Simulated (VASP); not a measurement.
# Te2Mo (P6_3/mmc) in VASP: further runs, part 2 of 2

VASP 6.6.1. The steps go on from the part before.

### Step 3. Single point, PBEsol+U, collinear spin

Contents of INCAR:

```
SYSTEM = Te2Mo
ALGO     = Normal         ! electronic algorithm
EDIFF    = 1E-6           ! SCF threshold, eV
ENCUT    = 500            ! plane-wave cutoff, eV
GGA      = PS             ! functional
GGA_COMPAT= .False.      
ISIF     = 2              ! what is computed and relaxed
ISMEAR   = 0              ! smearing method
ISPIN    = 2              ! spin polarisation
LASPH    = .True.         ! aspherical terms in the spheres
LCHARG   = .True.         ! write CHGCAR
LDAU     = .True.         ! DFT+U
LDAUJ    = 0 0          
LDAUL    = -1 2           ! shell
LDAUPRINT= 1            
LDAUTYPE = 2            
LDAUU    = 0 7            ! U, eV
LELF     = .True.         ! ELF
LMAXMIX  = 4              ! l up to which the mixer works
LORBIT   = 11             ! projections on sites
LREAL    = .False.        ! projectors in reciprocal space
LVHAR    = .True.       
LWAVE    = .False.        ! write WAVECAR
MAGMOM   = 0.09 0.09 0.09 0.09 -0.98 -0.98 ! initial moments
NBANDS   = 39             ! bands
NELM     = 200            ! most SCF steps
PREC     = Accurate       ! precision mode
SIGMA    = 0.05           ! smearing width, eV
```

Contents of KPOINTS:

```
k-points
0
Gamma
  6 6 2
  0 0 0
```

Contents of POSCAR:

```
Te2Mo
1.0
    3.5181997400      0.0000000000      0.0000000000
   -1.7590998700      3.0468503500      0.0000000000
    0.0000000000      0.0000000000     13.9735999500
Te Mo
4 2
Direct
    0.3333333333      0.6666666667      0.6210000000
    0.6666666667      0.3333333333      0.1210000000
    0.3333333333      0.6666666667      0.8790000000
    0.6666666667      0.3333333333      0.3790000000
    0.3333333333      0.6666666667      0.2500000000
    0.6666666667      0.3333333333      0.7500000000
```

Potentials or basis: VASP PAW PBE potentials, release 64 (Te, Mo_sv).

Launch:

```sh
$ cat potpaw_PBE.64/Te/POTCAR potpaw_PBE.64/Mo_sv/POTCAR > POTCAR
$ mpirun -np 1 vasp_std > vasp.out
```

OUTCAR:

```text
SYSTEM = Te2Mo
   EDIFF = 1E-6
   ENCUT = 500
   GGA = PS
   ISIF = 2
   ISMEAR = 0
   ISPIN = 2
   LASPH = .True.
   LORBIT = 11
   LREAL = .False.
   NELM = 200
   PREC = Accurate

 ion  position               nearest neighbor table
   1  0.333  0.667  0.621-   6 2.72   6 2.72   6 2.72   3 3.61
   2  0.667  0.333  0.121-   5 2.72   5 2.72   5 2.72   4 3.61
   3  0.333  0.667  0.879-   6 2.72   6 2.72   6 2.72   1 3.61
   4  0.667  0.333  0.379-   5 2.72   5 2.72   5 2.72   2 3.61
   5  0.333  0.667  0.250-   2 2.72   4 2.72   2 2.72   4 2.72   2 2.72   4 2.72
   6  0.667  0.333  0.750-   1 2.72   3 2.72   1 2.72   3 2.72   1 2.72   3 2.72

  LATTYP: Found a hexagonal cell.
 ALAT       =     3.5181997400
 C/A-ratio  =     3.9718040426

  Lattice vectors:

 A1 = (   3.5181997400,   0.0000000000,   0.0000000000)
 A2 = (  -1.7590998700,   3.0468503500,   0.0000000000)
 A3 = (   0.0000000000,   0.0000000000,  13.9735999500)

Analysis of symmetry for initial positions (statically):
=====================================================================
 Subroutine PRICEL returns:
 Original cell was already a primitive cell.

 Routine SETGRP: Setting up the symmetry group for a
 hexagonal supercell.

 Subroutine GETGRP returns: Found 24 space group operations
 (whereof 12 operations were pure point group operations)
 out of a pool of 24 trial point group operations.

The static configuration has the point symmetry D_3d.
 The point group associated with its full space group is D_6h.

Analysis of symmetry for dynamics (positions and initial velocities):
=====================================================================
 Subroutine PRICEL returns:
 Original cell was already a primitive cell.

 Routine SETGRP: Setting up the symmetry group for a
 hexagonal supercell.

 Subroutine GETGRP returns: Found 24 space group operations
 (whereof 12 operations were pure point group operations)
 out of a pool of 24 trial point group operations.

[... 243 lines left out ...]
 k-point     1 :       0.0000    0.0000    0.0000
  band No.  band energies     occupation
      1     -53.3524      1.00000
      2     -53.3524      1.00000
      3     -27.5077      1.00000
      4     -27.5076      1.00000
      5     -27.3964      1.00000
      6     -27.3964      1.00000
[... 563 lines left out ...]
     37      13.7604      0.00000
     38      13.7604      0.00000
 Fermi energy:         8.5632334762

 spin component 2

 k-point     1 :       0.0000    0.0000    0.0000
  band No.  band energies     occupation
      1     -53.3525      1.00000
      2     -53.3524      1.00000
      3     -27.5074      1.00000
      4     -27.5074      1.00000
      5     -27.3967      1.00000
      6     -27.3967      1.00000
[... 563 lines left out ...]
     37      13.7605      0.00000
     38      13.7605      0.00000
 [bands above 38 left out]

------------------------ aborting loop because EDIFF is reached ----------------------------------------

  FORCE on cell =-STRESS in cart. coord.  units (eV):
  Direction    XX          YY          ZZ          XY          YZ          ZX
  --------------------------------------------------------------------------------------
  -------------------------------------------------------------------------------------
  Total        0.9473553      0.9473553      2.4142802     -0.0000000     -0.0000000      0.0000000
  in kB       10.1331290     10.1331290     25.8236919     -0.0000000     -0.0000000      0.0000000
  external PRESSURE =      15.3633166 kB  Pullay stress =       0.0000000 kB

 VOLUME and BASIS-vectors are now :
 -----------------------------------------------------------------------------
  energy-cutoff  :      500.00
  volume of cell :      149.79
      direct lattice vectors                 reciprocal lattice vectors
     3.518199740  0.000000000  0.000000000     0.284236278  0.164103892  0.000000000
    -1.759099870  3.046850350  0.000000000     0.000000000  0.328207783  0.000000000
     0.000000000  0.000000000 13.973599950     0.000000000  0.000000000  0.071563520

 POSITION                                       TOTAL-FORCE (eV/Angst)
 -----------------------------------------------------------------------------------
     -0.00000      2.03123      8.67761        -0.000000     -0.000000     -0.330482
      1.75910      1.01562      1.69081        -0.000000     -0.000000     -0.330482
     -0.00000      2.03123     12.28279         0.000000     -0.000000      0.330482
      1.75910      1.01562      5.29599        -0.000000     -0.000000      0.330482
     -0.00000      2.03123      3.49340        -0.000000      0.000000     -0.000000
      1.75910      1.01562     10.48020         0.000000      0.000000     -0.000000
 -----------------------------------------------------------------------------------
    total drift:                               -0.000000      0.000000     -0.000000

  FREE ENERGIE OF THE ION-ELECTRON SYSTEM (eV)
  ---------------------------------------------------
  free  energy   TOTEN  =       -22.6488918368 eV

  energy  without entropy=      -22.6488918368  energy(sigma->0) =      -22.64889184

 total charge

# of ion       s       p       d       tot
------------------------------------------
    1        1.386   1.986   0.066   3.438
    2        1.386   1.986   0.066   3.438
    3        1.386   1.986   0.066   3.438
    4        1.386   1.986   0.066   3.438
    5        2.273   6.159   3.824  12.255
    6        2.273   6.159   3.824  12.255
--------------------------------------------------
tot         10.089  20.262   7.912  38.263

 magnetization (x)

# of ion       s       p       d       tot
------------------------------------------
    1       -0.000   0.000  -0.000   0.000
    2       -0.000   0.000  -0.000   0.000
    3       -0.000   0.000  -0.000   0.000
    4       -0.000   0.000  -0.000   0.000
    5        0.000   0.000  -0.000  -0.000
    6        0.000   0.000  -0.000  -0.000
--------------------------------------------------
tot          0.000   0.000  -0.000  -0.000
```

stdout:

```text
POSCAR found type information on POSCAR TeMo
 POSCAR found :  2 types and       6 ions
 scaLAPACK will be used
 -----------------------------------------------------------------------------
|                                                                             |
|                                                                             |
|     You enforced a specific xc type in the INCAR file but a different       |
|     I HOPE YOU KNOW WHAT YOU ARE DOING!                                     |
|                                                                             |
 -----------------------------------------------------------------------------

 LDA part: xc-table for (Slater+PW92), standard interpolation
 POSCAR, INCAR and KPOINTS ok, starting setup
 FFT: planning ... GRIDC
 FFT: planning ... GRID_SOFT
 FFT: planning ... GRID
 WAVECAR not read
 entering main loop
```

Run time: 7.8 min. Hardware: 1 thread of Oxide Virtual Turin-like, shared host; peak memory 0.37 GiB.

What came out:

* Free energy: -22.6489 eV
* Pressure: 1.5 GPa
* Largest force: 0.330 eV/Å
* Band gap on the k mesh: 0.75 eV (least direct gap 1.05 eV)
* Net moment: 0.00 μB per cell
* Valence electrons inside the program's atomic spheres: Te 3.44; Mo 12.26

Forces on the atoms (eV/Å):
```
Te   0.000  0.000 -0.330
Te   0.000  0.000 -0.330
Te   0.000  0.000  0.330
Te   0.000  0.000  0.330
Mo   0.000  0.000  0.000
Mo   0.000  0.000  0.000
```

Stress tensor (GPa, compression positive):
```
1.01 0.00 0.00
0.00 1.01 0.00
0.00 0.00 2.58
```

Eigenvalues of the final occupation matrices:
```csv
site,spin,trace,eigenvalues
site 5 d,1,1.94,0.38 0.38 0.38 0.40 0.40
site 5 d,2,1.94,0.38 0.38 0.38 0.40 0.40
site 6 d,1,1.94,0.38 0.38 0.38 0.40 0.40
site 6 d,2,1.94,0.38 0.38 0.38 0.40 0.40
```

Caveat: the PAW data sets were made with another functional, which shifts forces and pressure a little; spin-orbit coupling is left out, which moves the levels of the heavy elements; this functional lacks dispersion, which binds layers or chains, so the pressure and a relaxed spacing across them are unreliable; the U is typed as a test and isn't derived for this compound. A k mesh can miss the band edges.
